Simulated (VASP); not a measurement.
# Hf16SiO32 (a cell with a defect) in VASP: further runs, part 3 of 3

VASP 6.6.1. The steps go on from the part before.

## (5) Single point, PBE, collinear spin

INCAR

```
SYSTEM = Hf16SiO32
PREC     = Accurate       ! precision mode
ENCUT    = 520            ! plane-wave cutoff, eV
EDIFF    = 1E-7           ! SCF threshold, eV
ISMEAR   = 0              ! smearing method
SIGMA    = 0.05           ! smearing width, eV
LREAL    = Auto         
LASPH    = .True.         ! aspherical terms in the spheres
NELM     = 150            ! most SCF steps
ALGO     = Normal         ! electronic algorithm
ISIF     = 2              ! what is computed and relaxed
LWAVE    = .False.        ! write WAVECAR
LCHARG   = .True.         ! write CHGCAR
ISPIN    = 2              ! spin polarisation
MAGMOM   = 0 0 0 0 0 0 0 0 0 0 0 0 0 0 0 0 0 0.2 0 0 0 0 0 0 0 0 0 0 0 0 0 0.2 0 0.2 0 0 0 0 0 0 0 0 0 0 0 0 0 0 0.2 ! initial moments
LORBIT   = 11             ! projections on sites
LMAXMIX  = 4              ! l up to which the mixer works
GGA      = PE             ! functional
LELF     = .True.         ! ELF
LVHAR    = .True.       
NBANDS   = 212            ! bands
NELECT   = 355.0        
LUSENCCL = .False.
```

KPOINTS

```
regular mesh
0
Gamma
  2 2 2
  0 0 0
```

POSCAR

```
Hf16SiO32
1.0
   -5.2194630000      5.0047640000      5.0326850000
    5.2194630000     -5.0047640000      5.0326850000
    5.2194630000      5.0047640000     -5.0326850000
Hf O Si
16 32 1
Direct
    0.2688782879      0.1463347392      0.1499219157
    0.7609318860      0.6326770429      0.1629227863
    0.7438509180      0.1402451060      0.6560751523
    0.2531196253      0.6343010230      0.6495151466
    0.0376226191      0.1229844127      0.3626434520
    0.5076048915      0.6065658132      0.3704206325
    0.5052646416      0.1026157534      0.8682983926
    0.0083538512      0.6003450957      0.8705492727
    0.9951227303      0.3955396875      0.1345265621
    0.4687486925      0.8813349075      0.1278362662
    0.4960013170      0.3966167969      0.6373935467
    0.9817622642      0.8688922151      0.6324785437
    0.7448496012      0.3471736233      0.3509012787
    0.2346358674      0.8520719444      0.3476732229
    0.2448572570      0.3538357664      0.8545213120
    0.7380575837      0.8552653911      0.8637582538
    0.2255458330      0.3678806152      0.2276721258
    0.7465283495      0.9085200193      0.1973789406
    0.7260618399      0.3745121753      0.7341310907
    0.2237262364      0.8670054927      0.7269013531
    0.9923756395      0.0109027413      0.0991591252
    0.4774086764      0.4947562789      0.1045630099
    0.4716359213     -0.0097373648      0.6008573485
    0.9777202318      0.4875627597      0.6099357145
    0.4769390643      0.1158697487      0.0965016120
    0.9700220149      0.6172120868      0.0971427108
    0.9422857039      0.0986106055      0.5629305010
    0.4748855236      0.6190428282      0.6003344026
    0.7245020836      0.3719930662      0.1043297323
    0.2208854239      0.8771819316      0.1037500848
    0.2301607304      0.3744453179      0.6129826325
    0.7366149711      0.8833712115      0.6306976560
    0.2874148639      0.1323125864      0.4033722962
    0.7914783918      0.6052722823      0.4120766868
    0.7679609755      0.1286593578      0.9093705892
    0.2713242667      0.6215304438      0.9035273798
    0.5241991308      0.3770041573      0.3940382348
    0.0255940937      0.8768177869      0.3916128064
    0.0172211969      0.3571543511      0.8866609696
    0.5117996990      0.8620455817      0.8879905900
    0.6270150329      0.1316604642      0.3986510061
    0.1392726676      0.6236654578      0.4008753503
    0.1500130187      0.1211757116      0.8889747768
    0.6450203338      0.6206743555      0.9057029893
    0.9191776976      0.2652709227      0.2847386845
    0.3398095108      0.7012551048      0.2441389732
    0.3976675903      0.2459494777      0.7711294090
    0.8906160798      0.7380014169      0.7766375517
    0.7342656122      0.8972563708      0.3828830981
```

Potentials or basis: VASP PAW PBE potentials, release 64 (Hf_pv, O, Si).

Launch:

```sh
> cat potpaw_PBE.64/Hf_pv/POTCAR potpaw_PBE.64/O/POTCAR potpaw_PBE.64/Si/POTCAR > POTCAR
> mpirun -np 1 vasp_std > vasp.out
```

OUTCAR:

```text
SYSTEM = Hf16SiO32
   PREC = Accurate
   ENCUT = 520
   EDIFF = 1E-7
   ISMEAR = 0
   LREAL = Auto
   LASPH = .True.
   NELM = 150
   ISIF = 2
   ISPIN = 2
   LORBIT = 11
   GGA = PE
   NELECT = 355.0

 ion  position               nearest neighbor table
   1  0.269  0.146  0.150-  43 2.06  17 2.08  21 2.11  25 2.13  30 2.14  37 2.15  33 2.22   5 3.22
                             6 3.33  10 3.38  13 3.40  14 3.52  11 3.54  15 3.59  12 3.75  16 3.78
   2  0.761  0.633  0.163-  29 2.08  44 2.08  22 2.14  26 2.15  38 2.17  34 2.21  18 2.41  49 2.69
                             6 3.34  13 3.39  14 3.39  12 3.40   9 3.43   5 3.58  15 3.69  16 3.72
   3  0.744  0.140  0.656-  19 2.05  23 2.08  41 2.10  39 2.14  32 2.18  35 2.20  27 2.27  49 2.65
                             7 3.27   8 3.34   9 3.46  16 3.52  15 3.59  14 3.64  11 3.65  13 3.67
   4  0.253  0.634  0.650-  42 2.02  20 2.10  40 2.13  31 2.14  24 2.15  28 2.18  36 2.23   8 3.38
                             7 3.40  16 3.45  15 3.46  10 3.48  11 3.48  13 3.63  12 3.66  14 3.71
   5  0.038  0.123  0.363-  45 2.01  21 2.06  33 2.07  31 2.12  18 2.15  38 2.23  27 2.24  49 2.83
                             1 3.22  11 3.29  14 3.40  15 3.58   2 3.58   9 3.59  16 3.62  13 3.75
   6  0.508  0.607  0.370-  46 2.09  28 2.12  22 2.13  37 2.14  17 2.18  32 2.29  34 2.40  49 2.59
                             1 3.33   2 3.34  12 3.38  11 3.41  16 3.58  13 3.60   9 3.66  10 3.70
   7  0.505  0.103  0.868-  47 2.03  25 2.09  35 2.13  23 2.13  20 2.17  29 2.17  40 2.20   3 3.27
                             4 3.40  10 3.45  16 3.47  13 3.49   9 3.50  15 3.70  12 3.73  11 3.74
   8  0.008  0.600  0.871-  48 2.02  24 2.08  26 2.11  19 2.15  36 2.16  30 2.19  39 2.22  10 3.30
                             3 3.34   9 3.35   4 3.38  14 3.46  15 3.50  12 3.61  11 3.66  13 3.76
   9  0.995  0.396  0.135-  17 2.03  42 2.11  45 2.13  26 2.15  35 2.15  39 2.20  29 2.23  46 2.85
[... 35 lines left out ...]
  37  0.524  0.377  0.394-   6 2.14   1 2.15  13 2.19  11 2.21
  38  0.026  0.877  0.392-  14 2.08   2 2.17   5 2.23  12 2.30
  39  0.017  0.357  0.887-  15 2.13   3 2.14   9 2.20   8 2.22
  40  0.512  0.862  0.888-  16 2.10   4 2.13   7 2.20  10 2.24
  41  0.627  0.132  0.399-  13 2.07   3 2.10  10 2.21  49 2.54
  42  0.139  0.624  0.401-   4 2.02   9 2.11  14 2.15
  43  0.150  0.121  0.889-   1 2.06  15 2.09  12 2.14
  44  0.645  0.621  0.906-   2 2.08  11 2.10  16 2.14
  45  0.919  0.265  0.285-   5 2.01  13 2.09   9 2.13
  46  0.340  0.701  0.244-  14 2.05   6 2.09  10 2.32   9 2.85
  47  0.398  0.246  0.771-   7 2.03  15 2.10  11 2.18
  48  0.891  0.738  0.777-   8 2.02  12 2.13  16 2.16
  49  0.734  0.897  0.383-  18 1.70  27 1.74  32 2.22  10 2.53  41 2.54   6 2.59  12 2.64   3 2.65
                             2 2.69   5 2.83

  LATTYP: Found a body centered orthorhombic cell.
 ALAT       =    10.0095280000
 B/A-ratio  =     1.0055788844
 C/A-ratio  =     1.0428989259

  Lattice vectors:

 A1 = (  -5.2194630000,  -5.0047640000,  -5.0326850000)
 A2 = (  -5.2194630000,   5.0047640000,   5.0326850000)
 A3 = (   5.2194630000,   5.0047640000,  -5.0326850000)

Analysis of symmetry for initial positions (statically):
=====================================================================
 Subroutine PRICEL returns:
 Original cell was already a primitive cell.

 Routine SETGRP: Setting up the symmetry group for a
 body centered orthorhombic supercell.

 Subroutine GETGRP returns: Found  1 space group operations
 (whereof  1 operations were pure point group operations)
 out of a pool of  8 trial point group operations.

The static configuration has the point symmetry C_1 .

Analysis of symmetry for dynamics (positions and initial velocities):
=====================================================================
 Subroutine PRICEL returns:
 Original cell was already a primitive cell.

 Routine SETGRP: Setting up the symmetry group for a
 body centered orthorhombic supercell.

[... 218 lines left out ...]
  Thomas-Fermi vector in A             =   2.555355
   LORBIT       =     11    0 simple, 1 ext, 2 COOP (PROOUT), +10 PAW based schemes
   GGA     = PE    functional components
   LHFCALC =     F    Hartree Fock is set to
   AEXX    =    0.0000 exact exchange contribution
   IVDW    =     0    specifies the selected vdW correction
   LEPSILON=     F    determine dielectric tensor
   LRPA    =     F    only Hartree local field effects (RPA)
 spin polarized calculation
 Gauss-broadening in eV      SIGMA  =   0.05
  energy-cutoff  :      520.00
  volume of cell :      525.86
 maximum number of plane-waves:     14202
 NGX is ok and might be reduce to    70
   NGX = 33   NGY = 33   NGZ = 33

 number of electron     354.9999995 magnetization       1.0000047

 Free energy of the ion-electron system (eV)
  ---------------------------------------------------
  ext. energy  EPLUGINS =         0.00000000
  ---------------------------------------------------
  free energy    TOTEN  =      -491.50488080 eV

  energy without entropy =     -491.50488080  energy(sigma->0) =     -491.50488080

 E-fermi :   5.9410     XC(G=0): -11.9121

 val. band max:        5.7318798725   @ k =   0.0000   0.0000   0.5000
 cond. band min:       6.1494821079   @ k =   0.5000   0.5000   0.5000
 fundamental gap:      0.4176022354
 Fermi energy:         5.9410473487

 spin component 1

 k-point     1 :       0.0000    0.0000    0.0000
  band No.  band energies     occupation
      1     -25.8189      1.00000
      2     -25.6832      1.00000
      3     -25.6479      1.00000
      4     -25.6360      1.00000
      5     -25.5904      1.00000
      6     -25.5786      1.00000
[... 1525 lines left out ...]
    188       9.1252      0.00000
    189       9.1866      0.00000
 Fermi energy:         5.9410473487

 spin component 2

 k-point     1 :       0.0000    0.0000    0.0000
  band No.  band energies     occupation
      1     -25.7445      1.00000
      2     -25.6614      1.00000
      3     -25.6178      1.00000
      4     -25.6031      1.00000
      5     -25.5759      1.00000
      6     -25.5457      1.00000
[... 1525 lines left out ...]
    188       9.1411      0.00000
    189       9.2225      0.00000
 [bands above 189 left out]

------------------------ aborting loop because EDIFF is reached ----------------------------------------

  FORCE on cell =-STRESS in cart. coord.  units (eV):
  Direction    XX          YY          ZZ          XY          YZ          ZX
  --------------------------------------------------------------------------------------
  -------------------------------------------------------------------------------------
  Total       24.7021862     25.4079668     23.3589493     -7.6978685      2.5836701     -0.8690528
  in kB       75.2621825     77.4125422     71.1696319    -23.4537292      7.8718802     -2.6478146
  external PRESSURE =      74.6147855 kB  Pullay stress =       0.0000000 kB

 VOLUME and BASIS-vectors are now :
 -----------------------------------------------------------------------------
  energy-cutoff  :      520.00
  volume of cell :      525.86
      direct lattice vectors                 reciprocal lattice vectors
    -5.219463000  5.004764000  5.032685000     0.000000000  0.099904811  0.099350545
     5.219463000 -5.004764000  5.032685000     0.095795295  0.000000000  0.099350545
     5.219463000  5.004764000 -5.032685000     0.095795295  0.099904811  0.000000000

 POSITION                                       TOTAL-FORCE (eV/Angst)
 -----------------------------------------------------------------------------------
      0.14290      1.36363      1.33513         0.188285     -0.164885     -0.152302
      0.18095      1.45728      6.19366        -1.633709     -0.107572     -0.043369
      0.27386      6.30441      1.14756         1.762903      0.391240      0.029043
      5.37968      1.34295      1.19730        -0.154448      0.033096     -0.048026
      2.33835      1.38773     -1.01679        -0.047253      0.007408      0.715885
      2.44992      1.35859      3.74306        -0.206431      0.103501     -1.344125
[... 41 lines left out ...]
      3.25706      4.65069      4.28775         0.000664     -0.222692      0.258950
      2.84917      1.10051      6.28401         0.195564      0.189926      1.363514
 -----------------------------------------------------------------------------------
    total drift:                                0.000946     -0.005555     -0.016048

  FREE ENERGIE OF THE ION-ELECTRON SYSTEM (eV)
  ---------------------------------------------------
  free  energy   TOTEN  =      -491.5048807983 eV

  energy  without entropy=     -491.5048807982  energy(sigma->0) =     -491.50488080

 total charge

# of ion       s       p       d       tot
------------------------------------------
    1        0.317   6.644   1.496   8.456
    2        0.307   6.593   1.483   8.383
    3        0.320   6.643   1.524   8.487
    4        0.316   6.631   1.479   8.425
    5        0.324   6.672   1.567   8.563
    6        0.304   6.597   1.482   8.383
[... 41 lines left out ...]
   48        1.561   3.536   0.000   5.097
   49        0.822   0.959   0.000   1.781
--------------------------------------------------
tot         55.870 220.736  23.908 300.514

 magnetization (x)

# of ion       s       p       d       tot
------------------------------------------
    1        0.000   0.000   0.001   0.001
    2        0.001   0.007   0.042   0.050
    3        0.000   0.005   0.031   0.036
    4        0.000   0.000   0.001   0.001
    5        0.000   0.000   0.001   0.001
    6       -0.001  -0.004  -0.009  -0.014
[... 41 lines left out ...]
   48        0.000   0.004   0.000   0.004
   49        0.012   0.168   0.000   0.180
--------------------------------------------------
tot          0.030   0.448   0.234   0.711
```

It took 8.2 min on 1 × NVIDIA H100 80GB with 1 thread of AMD EPYC 7R13 (Zen 3), shared host; peak memory 2.4 GiB.

What came out:

```yaml
Free_energy: -491.5049 eV
Largest_force: 2.107 eV/Å
Net_moment: 1.00 μB per cell
Site_moments: Hf +0.00, +0.05, +0.04, -0.01, +0.11, +0.06, +0.02, +0.01, -0.00 (each value once); O -0.00, +0.02, +0.00, +0.01, +0.04, +0.08, +0.03 (each value once); Si +0.18 μB
Valence_electrons_inside_the_program's_atomic_spheres: Hf 8.46, 8.38, 8.49, 8.43, 8.56, 8.44, 8.45, 8.40, 8.41, 8.52, 8.47, 8.39, 8.37 (each value once); O 5.11, 5.14, 5.13, 5.10, 5.12, 5.08 (each value once); Si 1.78
```

Forces on the atoms (eV/Å):
```
Hf   0.188 -0.165 -0.152
Hf  -1.634 -0.108 -0.043
Hf   1.763  0.391  0.029
Hf  -0.154  0.033 -0.048
Hf  -0.047  0.007  0.716
Hf  -0.206  0.104 -1.344
Hf  -0.023 -0.080  0.068
Hf  -0.081 -0.101 -0.093
Hf  -0.014  0.067 -0.186
Hf  -0.379 -2.073 -0.044
Hf   0.112 -0.059 -0.160
Hf   0.098  1.829  0.134
Hf  -0.050 -0.087  0.463
Hf   0.103 -0.014 -0.162
Hf  -0.073  0.099  0.128
Hf  -0.009  0.056 -0.085
O    0.003  0.016  0.170
O    0.457  0.257 -0.682
O   -0.279  0.121 -0.055
O    0.171 -0.290 -0.176
O    0.111  0.016 -0.125
O    0.233  0.205  0.246
O   -0.115 -0.001  0.202
O   -0.014 -0.161 -0.059
O   -0.145  0.297 -0.142
O    0.097  0.050 -0.018
O   -0.346 -0.340 -0.557
O   -0.056  0.014  0.124
O    0.271  0.020  0.072
O   -0.165  0.294  0.157
O   -0.035 -0.008 -0.087
O   -0.289 -0.527  0.281
O   -0.026 -0.065 -0.069
O    0.678 -0.723  0.693
O   -0.128 -0.165  0.083
O    0.269  0.088  0.167
O   -0.169  0.066  0.089
O    0.479 -0.481 -0.668
O   -0.078 -0.143 -0.030
O    0.200  0.117 -0.104
O   -1.034  1.010 -0.959
O   -0.052 -0.067  0.108
O   -0.196 -0.150 -0.010
O    0.194  0.256  0.026
O    0.092 -0.022 -0.233
O    0.013  0.449  0.767
O    0.071  0.001 -0.053
O    0.001 -0.223  0.259
Si   0.196  0.190  1.364
```

Levels at points of the mesh, in eV from the Fermi level:
Spin up:
| k point | band 175 | band 176 | band 177 | band 178 | band 179 | band 180 | band 181 | band 182 |
| --- | --- | --- | --- | --- | --- | --- | --- | --- |
| (0.00, 0.00, 0.00) | -2.06 | -2.05 | -1.78 | -0.23 | 1.83 | 2.29 | 2.53 | 2.65 |
| (0.50, 0.00, 0.00) | -2.15 | -2.12 | -1.70 | -0.28 | 1.91 | 2.22 | 2.56 | 2.62 |
| (0.00, 0.50, 0.50) | -2.15 | -2.12 | -1.68 | -0.27 | 1.85 | 2.11 | 2.60 | 2.66 |
| (0.00, 0.50, 0.00) | -2.22 | -2.19 | -1.70 | -0.31 | 1.86 | 2.21 | 2.47 | 2.66 |
| (0.50, 0.00, 0.50) | -2.22 | -2.18 | -1.70 | -0.30 | 1.80 | 2.25 | 2.36 | 2.62 |
| (0.50, 0.50, 0.00) | -2.21 | -2.15 | -1.74 | -0.33 | 1.91 | 2.18 | 2.59 | 2.63 |
| (0.00, 0.00, 0.50) | -2.24 | -2.17 | -1.72 | -0.21 | 1.79 | 2.19 | 2.58 | 2.65 |
| (0.50, 0.50, 0.50) | -2.14 | -2.06 | -1.69 | -0.36 | 1.79 | 2.20 | 2.46 | 2.60 |
Spin down:
```csv
k point,band 173,band 174,band 175,band 176,band 177,band 178,band 179,band 180,band 181,band 182
"(0.00, 0.00, 0.00)",-2.34,-2.14,-2.05,-2.03,-1.62,0.31,2.05,2.49,2.55,2.67
"(0.50, 0.00, 0.00)",-2.29,-2.23,-2.14,-2.11,-1.53,0.27,2.14,2.42,2.59,2.65
"(0.00, 0.50, 0.50)",-2.29,-2.25,-2.14,-2.11,-1.52,0.30,2.08,2.32,2.64,2.74
"(0.00, 0.50, 0.00)",-2.30,-2.26,-2.22,-2.18,-1.53,0.25,2.08,2.42,2.50,2.70
"(0.50, 0.00, 0.50)",-2.28,-2.26,-2.20,-2.18,-1.53,0.25,2.00,2.38,2.44,2.68
"(0.50, 0.50, 0.00)",-2.32,-2.27,-2.20,-2.14,-1.57,0.24,2.13,2.38,2.63,2.70
"(0.00, 0.00, 0.50)",-2.29,-2.26,-2.22,-2.16,-1.55,0.35,2.02,2.39,2.62,2.67
"(0.50, 0.50, 0.50)",-2.24,-2.21,-2.13,-2.05,-1.52,0.21,2.01,2.40,2.54,2.62
```

Caveat: the k points lie up to 0.43 Å⁻¹ apart; the cell carries a net charge on a neutralising background, which shifts energy and pressure; the cell is charged against a uniform background, so pressure and absolute levels hang on convention; spin-orbit coupling is left out, which moves the levels of the heavy elements.
